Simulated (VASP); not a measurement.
# CmAs3 (Pm-3m) in VASP: single point with PBEsol

Aim: the single point of CmAs3 with PBEsol.

Program: VASP 6.6.1. These are calculated values, not measurements. Logs are shortened: lines on timing, memory, paths and dates and some standing lists are left out, and cuts for length are marked.

## Step 1: The cell of the first run

It takes space group Pm-3m (No. 221, cubic). The conventional cell has a = 4.539 Å, b = 4.539 Å, c = 4.539 Å, α = 90.00°, β = 90.00°, γ = 90.00°. Within 4.2 Å of Cm (site symmetry m-3m) lie 12 As at 3.21 Å. As (site symmetry 4/mmm) has 4 Cm at 3.21 Å and 8 As at 3.21 Å within 4.2 Å.

## Step 2: Single point, PBEsol, collinear spin

INCAR

```
SYSTEM = CmAs3
  PREC = Accurate
  ENCUT = 520
  EDIFF = 1E-6
  ISMEAR = 0
  SIGMA = 0.05
  LREAL = .FALSE.
  LASPH = .TRUE.
  NELM = 150
  ALGO = Normal
  ISIF = 2
  LWAVE = .FALSE.
  LCHARG = .FALSE.
  ISPIN = 2
  MAGMOM = 7 0 0 0
  LORBIT = 11
  LMAXMIX = 6
  GGA = PS
  NBANDS = 28
```

KPOINTS

```
regular mesh
0
G
  8 8 8
  0 0 0
```

POSCAR

```
CmAs3
1.0
    4.5394231641      0.0000000000      0.0000000000
    0.0000000000      4.5394231641      0.0000000000
    0.0000000000      0.0000000000      4.5394231641
Cm As
1 3
Direct
    0.0000000000      0.0000000000      0.0000000000
    0.0000000000      0.5000000000      0.5000000000
    0.5000000000      0.5000000000      0.0000000000
    0.5000000000      0.0000000000      0.5000000000
```

Potentials or basis: VASP PAW PBE potentials, release 64 (Cm, As).

On the command line:

```
$ cat potpaw_PBE.64/Cm/POTCAR potpaw_PBE.64/As/POTCAR > POTCAR
$ mpirun -np 1 vasp_std > vasp.out
```

OUTCAR:

```text
SYSTEM = CmAs3
   PREC = Accurate
   ENCUT = 520
   EDIFF = 1E-6
   ISMEAR = 0
   LREAL = .FALSE.
   LASPH = .TRUE.
   NELM = 150
   ISIF = 2
   ISPIN = 2
   LORBIT = 11
   GGA = PS

 ion  position               nearest neighbor table
   1  0.000  0.000  0.000-   2 3.21   3 3.21   4 3.21   2 3.21   4 3.21   2 3.21   3 3.21   2 3.21
                             3 3.21   4 3.21   4 3.21   3 3.21
   2  0.000  0.500  0.500-   1 3.21   1 3.21   1 3.21   1 3.21
   3  0.500  0.500  0.000-   1 3.21   1 3.21   1 3.21   1 3.21
   4  0.500  0.000  0.500-   1 3.21   1 3.21   1 3.21   1 3.21

  LATTYP: Found a simple cubic cell.
 ALAT       =     4.5394231641

  Lattice vectors:

 A1 = (   4.5394231641,   0.0000000000,   0.0000000000)
 A2 = (   0.0000000000,   4.5394231641,   0.0000000000)
 A3 = (   0.0000000000,   0.0000000000,   4.5394231641)

Analysis of symmetry for initial positions (statically):
=====================================================================
 Subroutine PRICEL returns:
 Original cell was already a primitive cell.

 Routine SETGRP: Setting up the symmetry group for a
 simple cubic supercell.

 Subroutine GETGRP returns: Found 48 space group operations
 (whereof 48 operations were pure point group operations)
 out of a pool of 48 trial point group operations.

The static configuration has the point symmetry O_h .

Analysis of symmetry for dynamics (positions and initial velocities):
=====================================================================
 Subroutine PRICEL returns:
 Original cell was already a primitive cell.

 Routine SETGRP: Setting up the symmetry group for a
 simple cubic supercell.

 Subroutine GETGRP returns: Found 48 space group operations
 (whereof 48 operations were pure point group operations)
 out of a pool of 48 trial point group operations.

The dynamic configuration has the point symmetry O_h .

Analysis of structural, dynamic, and magnetic symmetry:
=====================================================================
 Subroutine PRICEL returns:
 Original cell was already a primitive cell.

 Routine SETGRP: Setting up the symmetry group for a
 simple cubic supercell.

 Subroutine GETGRP returns: Found 48 space group operations
 (whereof 48 operations were pure point group operations)
 out of a pool of 48 trial point group operations.

The overall configuration has the point symmetry O_h .

 Subroutine INISYM returns: Found 48 space group operations
 (whereof 48 operations are pure point group operations),
[... 129 lines left out ...]
   LEPSILON=     F    determine dielectric tensor
   LRPA    =     F    only Hartree local field effects (RPA)
 spin polarized calculation
 Gauss-broadening in eV      SIGMA  =   0.05
  energy-cutoff  :      520.00
  volume of cell :       93.54
 maximum number of plane-waves:      2542
 NGX is ok and might be reduce to    36
   NGX = 17   NGY = 17   NGZ = 17

 number of electron      33.0000006 magnetization       6.6229457

 Free energy of the ion-electron system (eV)
  ---------------------------------------------------
  ext. energy  EPLUGINS =         0.00000000
  ---------------------------------------------------
  free energy    TOTEN  =       -35.09484800 eV

  energy without entropy =      -35.09089343  energy(sigma->0) =      -35.09287071

 E-fermi :   6.5123     XC(G=0): -10.6297

 val. band max:        6.5090388583   @ k =   0.3750   0.2500   0.0000
 cond. band min:       6.5133213522   @ k =   0.5000   0.2500   0.0000
 fundamental gap:      0.0042824939
 Fermi energy:         6.5123268066

 spin component 1

 k-point     1 :       0.0000    0.0000    0.0000
  band No.  band energies     occupation
      1     -45.3997      1.00000
      2     -15.2435      1.00000
      3     -15.2435      1.00000
      4     -15.2435      1.00000
      5      -6.3617      1.00000
      6      -2.4922      1.00000
[... 733 lines left out ...]
     27      11.8513      0.00000
     28      12.5383      0.00000

 [... further k-points ...]

 spin component 2

 k-point     1 :       0.0000    0.0000    0.0000
  band No.  band energies     occupation
      1     -41.8287      1.00000
      2     -12.6766      1.00000
      3     -12.6766      1.00000
      4     -12.6766      1.00000
      5      -6.3671      1.00000
      6      -2.5278      1.00000
[... 733 lines left out ...]
     27      12.6997      0.00000
     28      13.5205      0.00000

 [... further k-points ...]

------------------------ aborting loop because EDIFF is reached ----------------------------------------

  FORCE on cell =-STRESS in cart. coord.  units (eV):
  Direction    XX          YY          ZZ          XY          YZ          ZX
  --------------------------------------------------------------------------------------
  -------------------------------------------------------------------------------------
  Total       -6.1471372     -6.1471372     -6.1471372      0.0000000      0.0000000     -0.0000000
  in kB     -105.2886315   -105.2886315   -105.2886315      0.0000000      0.0000000     -0.0000000
  external PRESSURE =    -105.2886315 kB  Pullay stress =       0.0000000 kB

 VOLUME and BASIS-vectors are now :
 -----------------------------------------------------------------------------
  energy-cutoff  :      520.00
  volume of cell :       93.54
      direct lattice vectors                 reciprocal lattice vectors
     4.539423164  0.000000000  0.000000000     0.220292307  0.000000000  0.000000000
     0.000000000  4.539423164  0.000000000     0.000000000  0.220292307  0.000000000
     0.000000000  0.000000000  4.539423164     0.000000000  0.000000000  0.220292307

 POSITION                                       TOTAL-FORCE (eV/Angst)
 -----------------------------------------------------------------------------------
      0.00000      0.00000      0.00000         0.000000      0.000000      0.000000
      0.00000      2.26971      2.26971         0.000000      0.000000      0.000000
      2.26971      2.26971      0.00000         0.000000      0.000000      0.000000
      2.26971      0.00000      2.26971         0.000000      0.000000      0.000000
 -----------------------------------------------------------------------------------
    total drift:                                0.000000     -0.000000     -0.000000

  FREE ENERGIE OF THE ION-ELECTRON SYSTEM (eV)
  ---------------------------------------------------
  free  energy   TOTEN  =       -35.0948480008 eV

  energy  without entropy=      -35.0908934283  energy(sigma->0) =      -35.09287071

 total charge

# of ion       s       p       d       f       tot
--------------------------------------------------
    1        2.142   6.197   0.637   7.090  16.065
    2        1.311   1.290   0.026   0.000   2.628
    3        1.311   1.290   0.026   0.000   2.628
    4        1.311   1.290   0.026   0.000   2.628
--------------------------------------------------
tot          6.075  10.069   0.716   7.090  23.950

 magnetization (x)

# of ion       s       p       d       f       tot
--------------------------------------------------
    1        0.023  -0.110   0.107   6.546   6.565
    2        0.003  -0.040   0.001   0.000  -0.036
    3        0.003  -0.040   0.001   0.000  -0.036
    4        0.003  -0.040   0.001   0.000  -0.036
--------------------------------------------------
tot          0.032  -0.230   0.109   6.546   6.456
```

OSZICAR:

```text
N       E                     dE             d eps       ncg     rms          rms(c)
DAV:   1     0.222978483218E+03    0.22298E+03   -0.13942E+04  3920   0.128E+03
[... 41 lines left out ...]
DAV:  43    -0.350953748973E+02    0.41111E-03   -0.16392E-04  5436   0.165E-01    0.251E-01
DAV:  44    -0.350950646526E+02    0.31024E-03   -0.23107E-04  6128   0.173E-01    0.107E-01
DAV:  45    -0.350948834262E+02    0.18123E-03   -0.20781E-04  5416   0.172E-01    0.451E-02
DAV:  46    -0.350948592356E+02    0.24191E-04   -0.65442E-05  6328   0.570E-02    0.313E-02
DAV:  47    -0.350948486054E+02    0.10630E-04   -0.10593E-05  5456   0.417E-02    0.263E-02
DAV:  48    -0.350948475762E+02    0.10293E-05   -0.65495E-06  5432   0.281E-02    0.140E-02
DAV:  49    -0.350948480008E+02   -0.42464E-06   -0.26091E-06  3332   0.175E-02
   1 F= -.35094848E+02 E0= -.35092871E+02  d E =-.395457E-02  mag=     6.6242
```

stdout:

```text
POSCAR found type information on POSCAR CmAs
 POSCAR found :  2 types and       4 ions
 scaLAPACK will be used
 -----------------------------------------------------------------------------
|                                                                             |
|                                                                             |
|     You enforced a specific xc type in the INCAR file but a different       |
|     I HOPE YOU KNOW WHAT YOU ARE DOING!                                     |
|                                                                             |
 -----------------------------------------------------------------------------

 LDA part: xc-table for (Slater+PW92), standard interpolation
 POSCAR, INCAR and KPOINTS ok, starting setup
 FFT: planning ... GRIDC
 FFT: planning ... GRID_SOFT
 FFT: planning ... GRID
 WAVECAR not read
 entering main loop
```

It took 5.3 min on 1 thread of Intel Xeon 6975P-C (Granite Rapids), shared host; peak memory 0.36 GiB.

Results:

```
Free energy                                           : -35.0948 eV
Pressure                                              : -10.5 GPa
Net moment                                            : 6.62 μB per cell
Site moments                                          : Cm +6.57; As -0.04 μB
Valence electrons inside the program's atomic spheres : Cm 16.07; As 2.63
```

Caveat: the magnetic or orbital state may not be the lowest; the cell stands under tension; the PAW data sets were made with another functional, which shifts forces and pressure a little; spin-orbit coupling is left out, which moves the levels of the heavy elements.
